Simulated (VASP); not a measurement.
# WS2 in VASP: notebook

Runs on WS2. Level: PBE+D3(BJ). Tasks: relaxation of the atoms.

Everything below comes from runs of VASP 6.6.1. Logs are shortened: lines on timing, memory, paths and dates and some standing lists are left out, and cuts for length are marked.

## Step 1: The cell of the first run

The cell holds a slab with vacuum, 3 atoms: a = 2.939 Å, b = 2.939 Å, c = 15.415 Å, α = 90.00°, β = 90.00°, γ = 120.00°.

## Step 2: Relaxation of the atoms, PBE+D3(BJ)

INCAR reads:

```
PREC = Accurate
ENCUT = 520
EDIFF = 1E-7
ISMEAR = 0
SIGMA = 0.05
LREAL = False
LASPH = True
NELM = 80
ALGO = Normal
ISIF = 2
LWAVE = False
LCHARG = False
GGA = PE
IVDW = 12
IBRION = 2
NSW = 50
EDIFFG = -0.01
```

KPOINTS reads:

```
regular mesh
0
Gamma
  12 12 2
```

POSCAR reads:

```
WS2
1.0
    2.9387000000      0.0000000000      0.0000000000
   -1.4693500000      2.5449888541      0.0000000000
    0.0000000000      0.0000000000     15.4153000000
W S
1 2
Direct
    0.3333333333      0.6666666667      0.0000000000
    0.6666666667      0.3333333333      0.9069649217
    0.6666666667      0.3333333333      0.0930350783
```

Potentials or basis: VASP PAW PBE potentials, release 64 (W_sv, S).

The run is started by

```
$ cat potpaw_PBE.64/W_sv/POTCAR potpaw_PBE.64/S/POTCAR > POTCAR
$ mpirun -np 1 vasp_std > vasp.out
```

OUTCAR:

```text
PREC = Accurate
   ENCUT = 520
   EDIFF = 1E-7
   ISMEAR = 0
   LREAL = False
   LASPH = True
   NELM = 80
   ISIF = 2
   GGA = PE
   IVDW = 12
   IBRION = 2
   NSW = 50
   EDIFFG = -0.01
 IVDW          = 12

 ion  position               nearest neighbor table
   1  0.333  0.667  0.000-   2 2.22   3 2.22   2 2.22   3 2.22   2 2.22   3 2.22
   2  0.667  0.333  0.907-   1 2.22   1 2.22   1 2.22
   3  0.667  0.333  0.093-   1 2.22   1 2.22   1 2.22

  LATTYP: Found a hexagonal cell.
 ALAT       =     2.9387000000
 C/A-ratio  =     5.2456188110

  Lattice vectors:

 A1 = (   2.9387000000,   0.0000000000,   0.0000000000)
 A2 = (  -1.4693500000,   2.5449888541,   0.0000000000)
 A3 = (   0.0000000000,   0.0000000000,  15.4153000000)

Analysis of symmetry for initial positions (statically):
=====================================================================
 Subroutine PRICEL returns:
 Original cell was already a primitive cell.

 Routine SETGRP: Setting up the symmetry group for a
 hexagonal supercell.

 Subroutine GETGRP returns: Found 12 space group operations
 (whereof 12 operations were pure point group operations)
 out of a pool of 24 trial point group operations.

The static configuration has the point symmetry D_3h.

Analysis of symmetry for dynamics (positions and initial velocities):
=====================================================================
 Subroutine PRICEL returns:
 Original cell was already a primitive cell.

 Routine SETGRP: Setting up the symmetry group for a
 hexagonal supercell.

 Subroutine GETGRP returns: Found 12 space group operations
 (whereof 12 operations were pure point group operations)
 out of a pool of 24 trial point group operations.

The dynamic configuration has the point symmetry D_3h.

 Subroutine INISYM returns: Found 12 space group operations
 (whereof 12 operations are pure point group operations),
 and found     1 'primitive' translations

----------------------------------------------------------------------------------------

                                     Primitive cell

  volume of cell :     115.2904

  direct lattice vectors                    reciprocal lattice vectors
     2.938700000  0.000000000  0.000000000     0.340286521  0.196464515  0.000000000
    -1.469350000  2.544988854  0.000000000     0.000000000  0.392929029  0.000000000
     0.000000000  0.000000000 15.415300000     0.000000000  0.000000000  0.064870616

  length of vectors
     2.938700000  2.938700000 15.415300000     0.392929029  0.392929029  0.064870616

  position of ions in fractional coordinates (direct lattice)
     0.333333333  0.666666667  0.000000000
     0.666666667  0.333333333  0.906964922
     0.666666667  0.333333333  0.093035078

  ion indices of the primitive-cell ions
   primitive index   ion index
                 1           1
                 2           2
                 3           3

----------------------------------------------------------------------------------------

 KPOINTS: regular mesh

Automatic generation of k-mesh.
 Grid dimensions read from file:
 generate k-points for:   12   12    2

 Generating k-lattice:

  Cartesian coordinates                     Fractional coordinates (reciprocal lattice)
     0.028357210  0.016372043  0.000000000     0.083333333  0.000000000  0.000000000
     0.000000000  0.032744086  0.000000000     0.000000000  0.083333333  0.000000000
     0.000000000  0.000000000  0.032435308     0.000000000  0.000000000  0.500000000

  Length of vectors
     0.032744086  0.032744086  0.032435308

  Shift w.r.t. Gamma in fractional coordinates (k-lattice)
     0.000000000  0.000000000  0.000000000

 Subroutine IBZKPT returns following result:
 ===========================================

 Found     38 irreducible k-points:

 Following reciprocal coordinates:
            Coordinates               Weight
  0.000000  0.000000  0.000000      1.000000
  0.083333  0.000000  0.000000      6.000000
  0.166667 -0.000000  0.000000      6.000000
  0.250000  0.000000  0.000000      6.000000
  0.333333  0.000000  0.000000      6.000000
  0.416667  0.000000  0.000000      6.000000
[... 16 lines left out ...]
  0.250000  0.000000  0.500000      6.000000
  0.333333  0.000000  0.500000      6.000000
 [... further k-points ...]
   k-points           NKPTS =     38   k-points in BZ     NKDIM =     38   number of bands    NBANDS=     17
   number of dos      NEDOS =    301   number of ions     NIONS =      3
   total plane-waves  NPLWV =  69120
   dimension x,y,z NGX =    24 NGY =   24 NGZ =  120
   dimension x,y,z NGXF=    48 NGYF=   48 NGZF=  240
   ions per type =               1   2
   NGX,Y,Z   is equivalent  to a cutoff of  13.58, 13.58, 12.94 a.u.
   NGXF,Y,Z  is equivalent  to a cutoff of  27.15, 27.15, 25.88 a.u.
 SYSTEM =  unknown system
   PREC   = accura    normal or accurate (medium, high low for compatibility)
   ISTART =      0    job   : 0-new  1-cont  2-samecut
   ICHARG =      2    charge: 1-file 2-atom 10-const
   ISPIN  =      1    spin polarized calculation?
   LNONCOLLINEAR =      F non collinear calculations
   LSORBIT =      F    spin-orbit coupling
   LASPH  =      T    aspherical Exc in radial PAW
   ENCUT  =  520.0 eV  38.22 Ry    6.18 a.u.   5.46  5.46 28.66*2*pi/ulx,y,z
   NELM   =     80;   NELMIN=  2; NELMDL= -5     # of ELM steps
   EDIFF  = 0.1E-06   stopping-criterion for ELM
   LREAL  =      F    real-space projection
   EDIFFG = -.1E-01   stopping-criterion for IOM
   NSW    =     50    number of steps for IOM
   IBRION =      2    ionic relax: 0-MD 1-quasi-New 2-CG
   NFREE  =      1    steps in history (QN), initial steepest desc. (CG)
   ISIF   =      2    stress and relaxation
   ISYM   =      2    0-nonsym 1-usesym 2-fastsym
   POTIM  = 0.5000    time-step for ionic-motion
   TEBEG  =    0.0;   TEEND  =   0.0 temperature during run
   PSTRESS=    0.0 pullay stress
   NELECT =      26.0000    total number of electrons
   NUPDOWN=      -1.0000    fix difference up-down
   EMIN   =  10.00;   EMAX   =-10.00  energy-range for DOS
   EFERMI =   0.00;   METHOD = LEGACY
   ISMEAR =     0;   SIGMA  =   0.05  broadening in eV -4-tet -1-fermi 0-gaus
   EFERMI_NEDOS =   21; number of points for ismear=-14 and -15
   IALGO  =     38    algorithm
   IMIX   =      4    mixing-type and parameters
     AMIX     =   0.40;   BMIX     =  1.00
     AMIX_MAG =   1.60;   BMIX_MAG =  1.00
  volume/ion in A,a.u.               =      38.43       259.34
  Fermi-wavevector in a.u.,A,eV,Ry     =   0.996479  1.883073 13.510188  0.992971
  Thomas-Fermi vector in A             =   2.128570
   LORBIT       =      0    0 simple, 1 ext, 2 COOP (PROOUT), +10 PAW based schemes
   GGA     = PE    functional components
   LHFCALC =     F    Hartree Fock is set to
   AEXX    =    0.0000 exact exchange contribution
   IVDW    =    12    specifies the selected vdW correction
   LEPSILON=     F    determine dielectric tensor
   LRPA    =     F    only Hartree local field effects (RPA)
 conjugate gradient relaxation of ions
 non-spin polarized calculation
 Gauss-broadening in eV      SIGMA  =   0.05
  energy-cutoff  :      520.00
  volume of cell :      115.29
 maximum number of plane-waves:      3178
 NGX is ok and might be reduce to    24
   NGX = 11   NGY = 11   NGZ = 57

--------------------------------------- Ionic step        1  -------------------------------------------

 number of electron      26.0000000 magnetization

 Free energy of the ion-electron system (eV)
  ---------------------------------------------------
  ext. energy  EPLUGINS =         0.00000000
  ---------------------------------------------------
  free energy    TOTEN  =       -21.58617403 eV

  energy without entropy =      -21.58617403  energy(sigma->0) =      -21.58617403

------------------------ aborting loop because EDIFF is reached ----------------------------------------

 Edisp (eV)   -1.12008

 E8    (eV) :    -0.5030

  FORCE on cell =-STRESS in cart. coord.  units (eV):
  Direction    XX          YY          ZZ          XY          YZ          ZX
  --------------------------------------------------------------------------------------
  -------------------------------------------------------------------------------------
  Total      16.42275    16.42275    18.44297     0.00000     0.00000    -0.00000
  in kB     228.22502   228.22502   256.29977     0.00000     0.00000    -0.00000
  external pressure =      237.58 kB  Pullay stress =        0.00 kB

 VOLUME and BASIS-vectors are now :
 -----------------------------------------------------------------------------
  energy-cutoff  :      520.00
  volume of cell :      115.29
      direct lattice vectors                 reciprocal lattice vectors
     2.938700000  0.000000000  0.000000000     0.340286521  0.196464515  0.000000000
    -1.469350000  2.544988854  0.000000000     0.000000000  0.392929029  0.000000000
     0.000000000  0.000000000 15.415300000     0.000000000  0.000000000  0.064870616
[... 124 lines left out ...]
 POSITION                                       TOTAL-FORCE (eV/Angst)
 -----------------------------------------------------------------------------------
     -0.00000      1.69666      0.00000        -0.000000      0.000000      0.000000
      1.46935      0.84833     13.75034         0.000000     -0.000000      0.073550
      1.46935      0.84833      1.66496         0.000000      0.000000     -0.073550
 -----------------------------------------------------------------------------------
    total drift:                                0.000000     -0.000000     -0.000000

  FREE ENERGIE OF THE ION-ELECTRON SYSTEM (eV)
  ---------------------------------------------------
  free  energy   TOTEN  =       -24.0384337380 eV

  energy  without entropy=      -24.0384337380  energy(sigma->0) =      -24.03843374

--------------------------------------- Ionic step        5  -------------------------------------------

 number of electron      26.0000001 magnetization

 Free energy of the ion-electron system (eV)
  ---------------------------------------------------
  ext. energy  EPLUGINS =         0.00000000
  ---------------------------------------------------
  free energy    TOTEN  =       -22.97226974 eV

  energy without entropy =      -22.97226974  energy(sigma->0) =      -22.97226974

 E-fermi :   0.4280     XC(G=0):  -5.4285

 val. band max:        0.2088021966   @ k =   0.3333   0.3333   0.0000
 cond. band min:       1.7283537711   @ k =   0.1667   0.1667   0.0000
 fundamental gap:      1.5195515745
 Fermi energy:         0.4279581576

 k-point     1 :       0.0000    0.0000    0.0000
  band No.  band energies     occupation
      1     -73.4680      2.00000
      2     -37.9122      2.00000
      3     -37.4109      2.00000
      4     -37.4109      2.00000
      5     -15.3281      2.00000
      6     -13.7956      2.00000
[... 9 lines left out ...]
     16       3.8798      0.00000
     17       3.8798      0.00000
[... 441 lines left out ...]
 k-point    24 :       0.3333    0.0000    0.5000
  band No.  band energies     occupation
      1     -73.4299      2.00000
      2     -37.9643      2.00000
      3     -37.8065      2.00000
      4     -37.5392      2.00000
      5     -13.3050      2.00000
      6     -12.8456      2.00000
[... 9 lines left out ...]
     16       4.1598      0.00000
     17       5.1929      0.00000

 [... further k-points ...]

------------------------ aborting loop because EDIFF is reached ----------------------------------------

 Edisp (eV)   -1.06643

 E8    (eV) :    -0.4783

  FORCE on cell =-STRESS in cart. coord.  units (eV):
  Direction    XX          YY          ZZ          XY          YZ          ZX
  --------------------------------------------------------------------------------------
  -------------------------------------------------------------------------------------
  Total       8.06186     8.06186    -0.06141     0.00000    -0.00000    -0.00000
  in kB     112.03473   112.03473    -0.85342     0.00000    -0.00000    -0.00000
  external pressure =       74.41 kB  Pullay stress =        0.00 kB

 VOLUME and BASIS-vectors are now :
 -----------------------------------------------------------------------------
  energy-cutoff  :      520.00
  volume of cell :      115.29
      direct lattice vectors                 reciprocal lattice vectors
     2.938700000  0.000000000  0.000000000     0.340286521  0.196464515  0.000000000
    -1.469350000  2.544988854  0.000000000     0.000000000  0.392929029  0.000000000
     0.000000000  0.000000000 15.415300000     0.000000000  0.000000000  0.064870616

 POSITION                                       TOTAL-FORCE (eV/Angst)
 -----------------------------------------------------------------------------------
     -0.00000      1.69666      0.00000         0.000000     -0.000000      0.000000
      1.46935      0.84833     13.75370        -0.000000      0.000000      0.002886
      1.46935      0.84833      1.66160        -0.000000      0.000000     -0.002886
 -----------------------------------------------------------------------------------
    total drift:                                0.000000     -0.000000     -0.000000

  FREE ENERGIE OF THE ION-ELECTRON SYSTEM (eV)
  ---------------------------------------------------
  free  energy   TOTEN  =       -24.0386969080 eV

  energy  without entropy=      -24.0386969080  energy(sigma->0) =      -24.03869691

 reached required accuracy - stopping structural energy minimisation
```

It took 7.9 min on 1 thread of AMD EPYC 7R13, shared host; peak memory 0.28 GiB.

Results:

- Free energy: -24.0387 eV
- Energy gained by relaxing: 444.1 meV/atom
- Ionic steps: 5
- Band gap on the k mesh: 1.52 eV (least direct gap 2.31 eV)
- Dispersion energy per atom: -0.355 eV

Forces on the atoms (eV/Å):
```
W    0.000  0.000  0.000
S    0.000  0.000  0.003
S    0.000  0.000 -0.003
```

Step by step:
| step | energy change (eV) | largest force (eV/Å) | pressure (GPa) |
| --- | --- | --- | --- |
| 1 | 0.0000 | 6.4472 | 23.76 |
| 2 | -1.1955 | 1.5706 | 3.20 |
| 3 | -1.3324 | 0.0215 | 7.51 |
| 4 | -1.3322 | 0.0736 | 7.25 |
| 5 | -1.3324 | 0.0029 | 7.44 |

Final structure:
```yaml
crystal:
  lattice:
    - [2.93870, 0.00000, 0.00000]
    - [-1.46935, 2.54499, 0.00000]
    - [0.00000, 0.00000, 15.41530]
  atoms:
    - { symbol: W, position: [0.33333, 0.66667, 0.00000] }
    - { symbol: S, position: [0.66667, 0.33333, 0.89221] }
    - { symbol: S, position: [0.66667, 0.33333, 0.10779] }
```

Levels at points of the mesh, in eV from the valence-band top:
| k point | band 9 | band 10 | band 11 | band 12 | band 13 | band 14 | band 15 | band 16 | band 17 |
| --- | --- | --- | --- | --- | --- | --- | --- | --- | --- |
| (0.00, 0.00, 0.00) | -2.20 | -2.20 | -1.20 | -0.68 | -0.68 | 3.53 | 3.53 | 3.67 | 3.67 |
| (0.50, 0.00, 0.00) | -4.88 | -3.01 | -2.88 | -1.14 | -0.49 | 3.45 | 4.05 | 4.27 | 5.06 |
| (0.00, 0.00, 0.50) | -2.20 | -2.20 | -1.20 | -0.68 | -0.68 | 3.53 | 3.53 | 3.67 | 3.67 |
| (0.50, 0.00, 0.50) | -4.88 | -3.01 | -2.88 | -1.14 | -0.49 | 3.45 | 4.05 | 4.27 | 5.06 |

Caveat: there is no dipole correction, which matters where the two faces differ; spin-orbit coupling is left out, which moves the levels of the heavy elements.

[end of part 1 of 2]
